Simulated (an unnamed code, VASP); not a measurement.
**One calculation of CdS, two programs**

```
Cd S
1.0
     0.08544    2.74404    2.74404
     2.74404    0.08544    2.74404
     2.74404    2.74404    0.08544
Cd S
1 1
Direct
  0.00000 0.00000 0.00000
  0.50000 0.50000 0.50000
```

Change from the starting cell: epitaxial_111 strain -2.5%.

Alike in both runs: task single point; functional HSE06; k mesh 6 × 6 × 6; occupations fermi-dirac, width 0.02 eV; no spin polarisation.

|  | VASP | unnamed code |
| --- | --- | --- |
| version | VASP 6.6.1 | unnamed code |
| potentials or method | VASP PAW PBE potentials, release 64 (Cd, S) | plane waves, PAW |
| plane-wave cutoff (eV) | 520 | 420 |
| valence electrons in the cell | 18 | 26 |

VASP gave:

```
gap on the k mesh at the Fermi level (eV)                     : 1.10
pressure (GPa)                                                : 2.9
traceless stress, the component that is largest in VASP (GPa) : -1.23
```

Q: Which values does the unnamed code return?

A: gap on the k mesh at the Fermi level (eV): 1.12; pressure (GPa): 2.5; traceless stress, the component that is largest in VASP (GPa): -1.24.

With one functional, cell and mesh, what is left measures potentials, basis and numerics. VASP's potentials hold 18 valence electrons a cell and the unnamed code's 26, so a difference there can come from the potentials and not from the codes. The unnamed code's warnings: stress exchange threshold loose, stress scf threshold loose.
